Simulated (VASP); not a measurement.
# WS2 in VASP: a series of runs

The runs below take WS2 through single point, relaxation of cell and atoms, with PBE.

Everything below comes from runs of VASP 6.6.1. Logs are shortened: lines on timing, memory, paths and dates and some standing lists are left out, and cuts for length are marked.

### Step 1. The cell of the first run

The cell holds a slab with vacuum, 3 atoms: a = 3.187 Å, b = 3.187 Å, c = 16.939 Å, α = 90.00°, β = 90.00°, γ = 120.00°.

### Step 2. Single point, PBE

Contents of INCAR:

```
PREC = Accurate
ENCUT = 520
EDIFF = 1E-7
ISMEAR = 0
SIGMA = 0.02
LREAL = False
LASPH = True
NELM = 60
ALGO = Normal
ISIF = 2
LWAVE = False
LCHARG = False
GGA = PE
NBANDS = 20
```

Contents of KPOINTS:

```
regular mesh
0
Gamma
  12 12 2
```

Contents of POSCAR:

```
WS2
1.0
    3.1873839996      0.0000000000      0.0000000000
   -1.5936919998      2.7603555153      0.0000000000
    0.0000000000      0.0000000000     16.9392863296
W S
1 2
Direct
    0.3333333333      0.6666666667      0.0000000000
    0.6666666667      0.3333333333      0.9072483739
    0.6666666667      0.3333333333      0.0927516261
```

Potentials or basis: VASP PAW PBE potentials, release 64 (W_sv, S).

On the command line:

```sh
cat potpaw_PBE.64/W_sv/POTCAR potpaw_PBE.64/S/POTCAR > POTCAR
mpirun -np 1 vasp_std > vasp.out
```

OUTCAR:

```text
PREC = Accurate
   ENCUT = 520
   EDIFF = 1E-7
   ISMEAR = 0
   LREAL = False
   LASPH = True
   NELM = 60
   ISIF = 2
   GGA = PE

 ion  position               nearest neighbor table
   1  0.333  0.667  0.000-   2 2.42   3 2.42   2 2.42   3 2.42   2 2.42   3 2.42
   2  0.667  0.333  0.907-   1 2.42   1 2.42   1 2.42
   3  0.667  0.333  0.093-   1 2.42   1 2.42   1 2.42

  LATTYP: Found a hexagonal cell.
 ALAT       =     3.1873839996
 C/A-ratio  =     5.3144793134

  Lattice vectors:

 A1 = (   3.1873839996,   0.0000000000,   0.0000000000)
 A2 = (  -1.5936919998,   2.7603555153,   0.0000000000)
 A3 = (   0.0000000000,   0.0000000000,  16.9392863296)

Analysis of symmetry for initial positions (statically):
=====================================================================
 Subroutine PRICEL returns:
 Original cell was already a primitive cell.

 Routine SETGRP: Setting up the symmetry group for a
 hexagonal supercell.

 Subroutine GETGRP returns: Found 12 space group operations
 (whereof 12 operations were pure point group operations)
 out of a pool of 24 trial point group operations.

The static configuration has the point symmetry D_3h.

Analysis of symmetry for dynamics (positions and initial velocities):
=====================================================================
 Subroutine PRICEL returns:
 Original cell was already a primitive cell.

 Routine SETGRP: Setting up the symmetry group for a
 hexagonal supercell.

 Subroutine GETGRP returns: Found 12 space group operations
 (whereof 12 operations were pure point group operations)
 out of a pool of 24 trial point group operations.

The dynamic configuration has the point symmetry D_3h.

 Subroutine INISYM returns: Found 12 space group operations
 (whereof 12 operations are pure point group operations),
 and found     1 'primitive' translations

----------------------------------------------------------------------------------------

                                     Primitive cell

  volume of cell :     149.0371

  direct lattice vectors                    reciprocal lattice vectors
     3.187384000  0.000000000  0.000000000     0.313736908  0.181136088  0.000000000
    -1.593692000  2.760355515  0.000000000     0.000000000  0.362272176  0.000000000
     0.000000000  0.000000000 16.939286330     0.000000000  0.000000000  0.059034364

  length of vectors
     3.187384000  3.187384000 16.939286330     0.362272176  0.362272176  0.059034364

  position of ions in fractional coordinates (direct lattice)
     0.333333333  0.666666667  0.000000000
     0.666666667  0.333333333  0.907248374
     0.666666667  0.333333333  0.092751626

  ion indices of the primitive-cell ions
   primitive index   ion index
                 1           1
                 2           2
                 3           3

----------------------------------------------------------------------------------------

 KPOINTS: regular mesh

Automatic generation of k-mesh.
 Grid dimensions read from file:
 generate k-points for:   12   12    2

 Generating k-lattice:

  Cartesian coordinates                     Fractional coordinates (reciprocal lattice)
     0.026144742  0.015094674  0.000000000     0.083333333  0.000000000  0.000000000
     0.000000000  0.030189348  0.000000000     0.000000000  0.083333333  0.000000000
     0.000000000  0.000000000  0.029517182     0.000000000  0.000000000  0.500000000

  Length of vectors
     0.030189348  0.030189348  0.029517182

  Shift w.r.t. Gamma in fractional coordinates (k-lattice)
     0.000000000  0.000000000  0.000000000

 Subroutine IBZKPT returns following result:
 ===========================================

 Found     38 irreducible k-points:

 Following reciprocal coordinates:
            Coordinates               Weight
  0.000000  0.000000  0.000000      1.000000
  0.083333  0.000000  0.000000      6.000000
  0.166667  0.000000  0.000000      6.000000
  0.250000  0.000000  0.000000      6.000000
  0.333333  0.000000  0.000000      6.000000
  0.416667  0.000000  0.000000      6.000000
[... 16 lines left out ...]
  0.250000  0.000000  0.500000      6.000000
  0.333333  0.000000  0.500000      6.000000
 [... further k-points ...]
   k-points           NKPTS =     38   k-points in BZ     NKDIM =     38   number of bands    NBANDS=     20
   number of dos      NEDOS =    301   number of ions     NIONS =      3
   total plane-waves  NPLWV =  72576
   dimension x,y,z NGX =    24 NGY =   24 NGZ =  126
   dimension x,y,z NGXF=    48 NGYF=   48 NGZF=  252
   ions per type =               1   2
   NGX,Y,Z   is equivalent  to a cutoff of  12.52, 12.52, 12.37 a.u.
   NGXF,Y,Z  is equivalent  to a cutoff of  25.04, 25.04, 24.73 a.u.
 SYSTEM =  unknown system
   PREC   = accura    normal or accurate (medium, high low for compatibility)
   ISTART =      0    job   : 0-new  1-cont  2-samecut
   ICHARG =      2    charge: 1-file 2-atom 10-const
   ISPIN  =      1    spin polarized calculation?
   LNONCOLLINEAR =      F non collinear calculations
   LSORBIT =      F    spin-orbit coupling
   LASPH  =      T    aspherical Exc in radial PAW
   ENCUT  =  520.0 eV  38.22 Ry    6.18 a.u.   5.93  5.93 31.50*2*pi/ulx,y,z
   NELM   =     60;   NELMIN=  2; NELMDL= -5     # of ELM steps
   EDIFF  = 0.1E-06   stopping-criterion for ELM
   LREAL  =      F    real-space projection
   EDIFFG = 0.1E-05   stopping-criterion for IOM
   NSW    =      0    number of steps for IOM
   IBRION =     -1    ionic relax: 0-MD 1-quasi-New 2-CG
   NFREE  =      0    steps in history (QN), initial steepest desc. (CG)
   ISIF   =      2    stress and relaxation
   ISYM   =      2    0-nonsym 1-usesym 2-fastsym
   POTIM  = 0.5000    time-step for ionic-motion
   TEBEG  =    0.0;   TEEND  =   0.0 temperature during run
   PSTRESS=    0.0 pullay stress
   NELECT =      26.0000    total number of electrons
   NUPDOWN=      -1.0000    fix difference up-down
   EMIN   =  10.00;   EMAX   =-10.00  energy-range for DOS
   EFERMI =   0.00;   METHOD = LEGACY
   ISMEAR =     0;   SIGMA  =   0.02  broadening in eV -4-tet -1-fermi 0-gaus
   EFERMI_NEDOS =   21; number of points for ismear=-14 and -15
   IALGO  =     38    algorithm
   IMIX   =      4    mixing-type and parameters
     AMIX     =   0.40;   BMIX     =  1.00
     AMIX_MAG =   1.60;   BMIX_MAG =  1.00
  volume/ion in A,a.u.               =      49.68       335.25
  Fermi-wavevector in a.u.,A,eV,Ry     =   0.914747  1.728622 11.384845  0.836763
  Thomas-Fermi vector in A             =   2.039410
   LORBIT       =      0    0 simple, 1 ext, 2 COOP (PROOUT), +10 PAW based schemes
   GGA     = PE    functional components
   LHFCALC =     F    Hartree Fock is set to
   AEXX    =    0.0000 exact exchange contribution
   IVDW    =     0    specifies the selected vdW correction
   LEPSILON=     F    determine dielectric tensor
   LRPA    =     F    only Hartree local field effects (RPA)
 non-spin polarized calculation
 Gauss-broadening in eV      SIGMA  =   0.02
  energy-cutoff  :      520.00
  volume of cell :      149.04
 maximum number of plane-waves:      4046
 NGX is ok and might be reduce to    24
   NGX = 11   NGY = 11   NGZ = 63

 number of electron      26.0000002 magnetization

 Free energy of the ion-electron system (eV)
  ---------------------------------------------------
  ext. energy  EPLUGINS =         0.00000000
  ---------------------------------------------------
  free energy    TOTEN  =       -23.67476378 eV

  energy without entropy =      -23.67476378  energy(sigma->0) =      -23.67476378

 E-fermi :  -1.0914     XC(G=0):  -4.5497

 val. band max:       -1.2093314288   @ k =   0.3333   0.3333   0.5000
 cond. band min:       0.6035724593   @ k =   0.3333   0.3333   0.0000
 fundamental gap:      1.8129038881
 Fermi energy:        -1.0914058185

 k-point     1 :       0.0000    0.0000    0.0000
  band No.  band energies     occupation
      1     -75.2521      2.00000
      2     -39.4804      2.00000
      3     -39.3361      2.00000
      4     -39.3361      2.00000
      5     -15.9277      2.00000
      6     -14.3134      2.00000
[... 12 lines left out ...]
     19       4.2474      0.00000
     20       4.3463      0.00000

 k-point     2 :       0.0833    0.0000    0.0000
  band No.  band energies     occupation
      1     -75.2510      2.00000
      2     -39.4764      2.00000
      3     -39.3584      2.00000
      4     -39.3413      2.00000
      5     -15.8145      2.00000
      6     -14.2715      2.00000
[... 12 lines left out ...]
     19       4.3848      0.00000
     20       4.7190      0.00000

 k-point     3 :       0.1667    0.0000    0.0000
  band No.  band energies     occupation
      1     -75.2480      2.00000
      2     -39.4655      2.00000
      3     -39.4188      2.00000
      4     -39.3554      2.00000
      5     -15.4919      2.00000
      6     -14.1524      2.00000
[... 12 lines left out ...]
     19       4.7790      0.00000
     20       5.5749      0.00000

 k-point     4 :       0.2500    0.0000    0.0000
  band No.  band energies     occupation
      1     -75.2440      2.00000
      2     -39.5004      2.00000
      3     -39.4506      2.00000
      4     -39.3747      2.00000
      5     -15.0126      2.00000
      6     -13.9774      2.00000
[... 12 lines left out ...]
     19       5.3792      0.00000
     20       6.1098      0.00000

 k-point     5 :       0.3333    0.0000    0.0000
  band No.  band energies     occupation
      1     -75.2399      2.00000
      2     -39.5808      2.00000
      3     -39.4357      2.00000
      4     -39.3939      2.00000
      5     -14.4707      2.00000
      6     -13.7851      2.00000
[... 12 lines left out ...]
     19       6.0216      0.00000
     20       6.0224      0.00000

 k-point     6 :       0.4167    0.0000    0.0000
  band No.  band energies     occupation
      1     -75.2369      2.00000
      2     -39.6390      2.00000
      3     -39.4247      2.00000
      4     -39.4078      2.00000
      5     -14.0142      2.00000
      6     -13.6305      2.00000
[... 12 lines left out ...]
     19       6.3401      0.00000
     20       6.3833      0.00000

 k-point     7 :       0.5000    0.0000    0.0000
  band No.  band energies     occupation
      1     -75.2358      2.00000
      2     -39.6601      2.00000
      3     -39.4206      2.00000
      4     -39.4130      2.00000
      5     -13.8289      2.00000
      6     -13.5704      2.00000
[... 12 lines left out ...]
     19       6.4470      0.00000
     20       6.6417      0.00000
[... 277 lines left out ...]
 k-point    20 :       0.0000    0.0000    0.5000
  band No.  band energies     occupation
      1     -75.2521      2.00000
      2     -39.4804      2.00000
      3     -39.3361      2.00000
      4     -39.3361      2.00000
      5     -15.9277      2.00000
      6     -14.3134      2.00000
[... 12 lines left out ...]
     19       4.0346      0.00000
     20       4.5350      0.00000

 k-point    21 :       0.0833    0.0000    0.5000
  band No.  band energies     occupation
      1     -75.2510      2.00000
      2     -39.4764      2.00000
      3     -39.3584      2.00000
      4     -39.3413      2.00000
      5     -15.8145      2.00000
      6     -14.2715      2.00000
[... 12 lines left out ...]
     19       4.1728      0.00000
     20       4.8892      0.00000

 k-point    22 :       0.1667    0.0000    0.5000
  band No.  band energies     occupation
      1     -75.2480      2.00000
      2     -39.4655      2.00000
      3     -39.4188      2.00000
      4     -39.3554      2.00000
      5     -15.4919      2.00000
      6     -14.1524      2.00000
[... 12 lines left out ...]
     19       4.6292      0.00000
     20       5.9810      0.00000

 k-point    23 :       0.2500    0.0000    0.5000
  band No.  band energies     occupation
      1     -75.2440      2.00000
      2     -39.5004      2.00000
      3     -39.4506      2.00000
      4     -39.3747      2.00000
      5     -15.0126      2.00000
      6     -13.9774      2.00000
[... 12 lines left out ...]
     19       5.2066      0.00000
     20       6.5429      0.00000

 k-point    24 :       0.3333    0.0000    0.5000
  band No.  band energies     occupation
      1     -75.2399      2.00000
      2     -39.5808      2.00000
      3     -39.4357      2.00000
      4     -39.3939      2.00000
      5     -14.4707      2.00000
      6     -13.7851      2.00000
[... 12 lines left out ...]
     19       5.9401      0.00000
     20       6.0934      0.00000

 [... further k-points ...]

------------------------ aborting loop because EDIFF is reached ----------------------------------------

  FORCE on cell =-STRESS in cart. coord.  units (eV):
  Direction    XX          YY          ZZ          XY          YZ          ZX
  --------------------------------------------------------------------------------------
  -------------------------------------------------------------------------------------
  Total       -0.0086238     -0.0086238     -0.0146396      0.0000000      0.0000000      0.0000000
  in kB       -0.0927078     -0.0927078     -0.1573787      0.0000000      0.0000000      0.0000000
  external PRESSURE =      -0.1142647 kB  Pullay stress =       0.0000000 kB

 VOLUME and BASIS-vectors are now :
 -----------------------------------------------------------------------------
  energy-cutoff  :      520.00
  volume of cell :      149.04
      direct lattice vectors                 reciprocal lattice vectors
     3.187384000  0.000000000  0.000000000     0.313736908  0.181136088  0.000000000
    -1.593692000  2.760355515  0.000000000     0.000000000  0.362272176  0.000000000
     0.000000000  0.000000000 16.939286330     0.000000000  0.000000000  0.059034364

 POSITION                                       TOTAL-FORCE (eV/Angst)
 -----------------------------------------------------------------------------------
     -0.00000      1.84024      0.00000        -0.000000      0.000000      0.000000
      1.59369      0.92012     15.36814        -0.000000     -0.000000     -0.004281
      1.59369      0.92012      1.57115         0.000000     -0.000000      0.004281
 -----------------------------------------------------------------------------------
    total drift:                               -0.000000      0.000000     -0.000000

  FREE ENERGIE OF THE ION-ELECTRON SYSTEM (eV)
  ---------------------------------------------------
  free  energy   TOTEN  =       -23.6747637835 eV

  energy  without entropy=      -23.6747637835  energy(sigma->0) =      -23.67476378
```

It took 4 min on 1 thread of Intel Xeon 8259CL, shared host; peak memory 0.3 GiB.

Results:

- Free energy: -23.6748 eV
- Largest force: 0.004 eV/Å
- Band gap on the k mesh: 1.81 eV

Forces on the atoms (eV/Å):
```
W    0.000  0.000  0.000
S    0.000  0.000 -0.004
S    0.000  0.000  0.004
```

Caveat: there is no dipole correction, which matters where the two faces differ; spin-orbit coupling is left out, which moves the levels of the heavy elements.

### Step 3. Relaxation of cell and atoms, PBE

This run uses another cell than the first one.

Contents of INCAR:

```
SYSTEM = WS2
PREC = Accurate
ENCUT = 600
EDIFF = 1E-7
ISMEAR = 0
SIGMA = 0.02
LREAL = .False.
LASPH = .True.
NELM = 100
ALGO = Normal
ISIF = 3
LWAVE = .False.
LCHARG = .False.
GGA = PE
IBRION = 2
NSW = 70
EDIFFG = -0.005
```

Contents of KPOINTS:

```
regular mesh
0
Gamma
  12 12 2
  0 0 0
```

Contents of POSCAR:

```
WS2
1.0
    3.1597166908      0.0000000000      0.0000000000
   -1.5798583454      2.7363949230      0.0000000000
    0.0000000000      0.0000000000     16.9394672486
W S
1 2
Direct
    0.3333333333      0.6666666667      0.0000000000
    0.6666666667      0.3333333333      0.9069626209
    0.6666666667      0.3333333333      0.0930373791
```

Potentials or basis: VASP PAW PBE potentials, release 64 (W_sv, S).

On the command line:

```sh
cat potpaw_PBE.64/W_sv/POTCAR potpaw_PBE.64/S/POTCAR > POTCAR
mpirun -np 1 vasp_std > vasp.out
```

It took 17 min on 1 thread of Intel Xeon 8259CL, shared host; peak memory 0.41 GiB.

Results (log left out):

```yaml
Free_energy: -23.6755 eV
Relaxed_cell: a = 3.188 Å, b = 3.188 Å, c = 16.906 Å, α = 90.00°, β = 90.00°, γ = 120.00°
Space_group_after_relaxing_to_0.1_Å: P-6m2 (No. 187)
Energy_gained_by_relaxing: 2.7 meV/atom
Ionic_steps: 5
Band_gap_on_the_k_mesh: 1.81 eV
```

The path:
| step | energy change (eV) | largest force (eV/Å) | pressure (GPa) | volume (Å³) |
| --- | --- | --- | --- | --- |
| 1 | 0.0000 | 0.1022 | 0.83 | 146.46 |
| 2 | 0.0087 | 0.4737 | -1.36 | 151.86 |
| 3 | -0.0064 | 0.1318 | -0.08 | 148.56 |
| 4 | -0.0078 | 0.0488 | 0.02 | 148.83 |
| 5 | -0.0080 | 0.0011 | 0.00 | 148.76 |

Final structure:
```
CELL_PARAMETERS angstrom
3.18757 0.00000 0.00000
-1.59379 2.76052 0.00000
0.00000 0.00000 16.90567
ATOMIC_POSITIONS crystal
W 0.33333 0.66667 0.00000
S 0.66667 0.33333 0.90706
S 0.66667 0.33333 0.09294
```

Levels at points of the mesh, in eV from the valence-band top:
| k point | band 10 | band 11 | band 12 | band 13 | band 14 | band 15 | band 16 | band 17 |
| --- | --- | --- | --- | --- | --- | --- | --- | --- |
| (0.00, 0.00, 0.00) | -2.11 | -1.62 | -1.62 | -0.05 | 2.87 | 2.87 | 3.02 | 3.02 |
| (0.50, 0.00, 0.00) | -3.39 | -2.14 | -1.28 | -0.93 | 2.83 | 3.28 | 4.04 | 4.69 |
| (0.00, 0.00, 0.50) | -2.11 | -1.62 | -1.62 | -0.05 | 2.87 | 2.87 | 3.02 | 3.02 |
| (0.50, 0.00, 0.50) | -3.39 | -2.14 | -1.28 | -0.93 | 2.83 | 3.28 | 4.04 | 4.69 |

Caveat: there is no dipole correction, which matters where the two faces differ; spin-orbit coupling is left out, which moves the levels of the heavy elements.
